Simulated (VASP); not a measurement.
Here is a VASP 6.6.1 calculation.

The input INCAR:

```
ALGO     = Normal         # electronic algorithm
EDIFF    = 1E-6           # SCF threshold, eV
ENCUT    = 520            # plane-wave cutoff, eV
GGA      = PE             # functional
GGA_COMPAT= F            
ISIF     = 2              # what is computed and relaxed
ISMEAR   = -1             # smearing method
ISPIN    = 2              # spin polarisation
LASPH    = T              # aspherical terms in the spheres
LCHARG   = T              # write CHGCAR
LELF     = T              # ELF
LORBIT   = 11             # projections on sites
LREAL    = F              # projectors in reciprocal space
LVHAR    = T            
LWAVE    = F              # write WAVECAR
MAGMOM   = 0 0 0 0 0 0 0 0 0 0.06 0.09 0.06 0.06 0 0 0 0 0 0.33 0.33 0.33 # initial moments
NBANDS   = 54             # bands
NELM     = 200            # most SCF steps
NELMDL   = -8           
PREC     = Accurate       # precision mode
SIGMA    = 0.05           # smearing width, eV
```

Contents of KPOINTS:

```
k-points
0
Gamma
  3 3 1
```

POSCAR

```
H5C16
1.0
    5.0487420000      0.0000000000      0.0000000000
    2.5243710000      4.3723390000      0.0000000000
    0.0000000000      0.0000000000     16.6764260000
H C
5 16
Direct
    0.1666667848      0.1666666285      0.0599648870
    0.6666667848      0.1666666285      0.0599648870
    0.1666666285      0.6666667429      0.0599648870
    0.6666666285      0.6666667429      0.0599648870
    0.3652367536      0.6125988859      0.3448352783
    0.1666667848      0.1666666285      0.1259263226
    0.6666667848      0.1666666285      0.1259263226
    0.1666666285      0.6666667429      0.1259263226
    0.6666666285      0.6666667429      0.1259263226
   -0.1666666285      0.3333332571      0.1568253294
    0.3333333715      0.3333332571      0.1568253294
   -0.1666667848      0.8333333715      0.1568253294
    0.3333332152      0.8333333715      0.1568253294
   -0.1774187904      0.3395969526      0.2592093174
    0.3248062109      0.3382605969      0.2525900933
   -0.1717911721      0.8364726523      0.2545207828
    0.3251020217      0.8424660119      0.2491650189
   -0.0055120179      0.0045646049      0.2755198866
    0.4934363084      0.0047985758      0.2741631810
   -0.0071796853      0.5024781930      0.2756648217
    0.4749411009      0.5191784077      0.2837572631
```

Potentials or basis: VASP PAW PBE potentials, release 64 (H, C).

Command:

```sh
$ cat potpaw_PBE.64/H/POTCAR potpaw_PBE.64/C/POTCAR > POTCAR
$ mpirun -np 1 vasp_std > vasp.out
```

Task: Estimate the band gap on the k mesh.

Result: 0.91 eV (least direct gap 1.23 eV).

Task: Estimate the site moments.

Result: H +0.00, +0.01, -0.00 (each value once); C -0.00, +0.01, -0.02, +0.00, +0.06, +0.04, -0.01, -0.38, +0.42, +0.40 (each value once) μB.

Task: What does it give for the net moment?

Result: 1.00 μB per cell.

Task: Predict the largest force.

Result: 2.267 eV/Å.

Forces in eV/Å, atoms in the order of the input:
```
H   -0.055  0.068 -0.197
H    0.016  0.001 -0.232
H   -0.028  0.016 -0.233
H    0.025 -0.014 -0.224
H    1.274 -1.874  0.057
C   -0.009  0.034  1.544
C    0.009  0.019  1.638
C   -0.022 -0.013  1.339
C    0.001 -0.033  1.537
C   -0.505  0.304 -0.695
C    0.024  0.241 -1.121
C   -0.019  0.109 -1.411
C   -0.091  0.152 -1.691
C   -0.079  0.163 -0.181
C   -0.050  0.067 -0.085
C   -0.058  0.099  0.007
C   -0.115  0.103  0.089
C   -0.135  0.294 -0.301
C   -0.067  0.077  0.016
C   -0.020  0.086  0.004
C   -0.096  0.102  0.139
```

Caveat: the k points lie up to 0.48 Å⁻¹ apart; there is no dipole correction, which matters where the two faces differ.

Time and hardware: the PBE single point behind this (21 atoms in its input) took 18 min (wall time) on one MPI rank of virtual AMD Turin. The host was shared, so the time is rough.
